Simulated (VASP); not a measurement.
Runs of VASP 6.6.1 on TiB. The structure is that of space group F-43m (No. 216), or close to it. The cells are those of the table. 

| cell | gap on the mesh (eV) | pressure (GPa) |
| --- | --- | --- |
| a = 2.994, b = 2.994, c = 2.971 Å, angles 60.2, 60.2, 59.5°, 2 atoms | none | 99.5 |
| a = 3.039, b = 3.039, c = 2.971 Å, angles 60.7, 60.7, 58.5°, 2 atoms | none | 88.1 |
| a = 3.062, b = 3.062, c = 2.971 Å, angles 61.0, 61.0, 58.1°, 2 atoms | none | (b) |
| a = 3.016, b = 3.016, c = 2.971 Å, angles 60.5, 60.5, 59.0°, 2 atoms | none | (a) |
| a = 2.927, b = 2.927, c = 2.971 Å, angles 59.5, 59.5, 61.0°, 2 atoms | none | 118.7 |

Alike in all rows: task single point; level LDA; potentials or basis VASP PAW LDA potentials, release 64 (Ti_sv, B); no spin polarisation; k mesh 20 × 20 × 20; cutoff (eV) 520; smearing gaussian 0.15 eV.

Estimate the missing entries.

(a) 93.6; (b) 82.7.

Caveats: an odd number of electrons without spin polarisation forces a metal; a magnetic or distorted state may lie lower; the cell stands under pressure (at least some runs); the stress differs along the axes, from 86 to 93 GPa (at least some runs); the stress differs along the axes, from 80 to 88 GPa (at least some runs); the stress differs along the axes, from 92 to 97 GPa (at least some runs); the stress differs along the axes, from 114 to 121 GPa (at least some runs).

A gap of «none» marks levels without a gap at the run's occupations.

Timing: 5 timed runs behind this (LDA single point; inputs of 2 atoms) took 54 to 62 s of wall time each (median 56 s), on one MPI rank of Intel Xeon 6975P-C (Granite Rapids). Launch command: `mpirun -np 1 vasp_std > vasp.out`. The hosts were shared with other jobs, which can slow a run.
